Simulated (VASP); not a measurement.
Here is a VASP 6.6.1 calculation.

File INCAR:

```
PREC = Accurate
ENCUT = 690
EDIFF = 1E-6
ISMEAR = -1
SIGMA = 0.1
LREAL = F
LASPH = T
NELM = 120
ALGO = Normal
ISIF = 2
LWAVE = F
LCHARG = T
GGA = RE
LELF = T
LVHAR = T
NBANDS = 23
GGA_COMPAT = F
```

File KPOINTS:

```
Automatic mesh
0
Gamma
  13 13 13
```

The input POSCAR:

```
Fe
1.0
    0.0000000000      2.4849731960      2.4849731960
    2.4849731960      0.0000000000      2.4849731960
    2.4849731960      2.4849731960      0.0000000000
Fe
2
Direct
    0.1250000000      0.1250000000      0.1250000000
    0.8750000000      0.8750000000      0.8750000000
```

Potentials or basis: VASP PAW PBE potentials, release 64 (Fe_sv).

Run with:

```bash
$ cat potpaw_PBE.64/Fe_sv/POTCAR > POTCAR
$ mpirun -np 1 vasp_std > vasp.out
```

Q: What does it give for the pressure?

A: -6.4 GPa.

Q: Estimate the band gap on the k mesh.

A: Zero (bands 16 and 17 overlap by 0.73 eV).

Caveat: the cell stands under tension; the PAW data sets were made with another functional, which shifts forces and pressure a little; the run has no spin polarisation. Spin polarisation is off, so any magnetic state and its effect on volume and gap are missing.

Cost: the revPBE single point behind this (2 atoms in its input) took 33 s of wall time on one MPI rank of Intel Xeon 6975P-C (Granite Rapids). The host was shared with other jobs, which can slow a run.
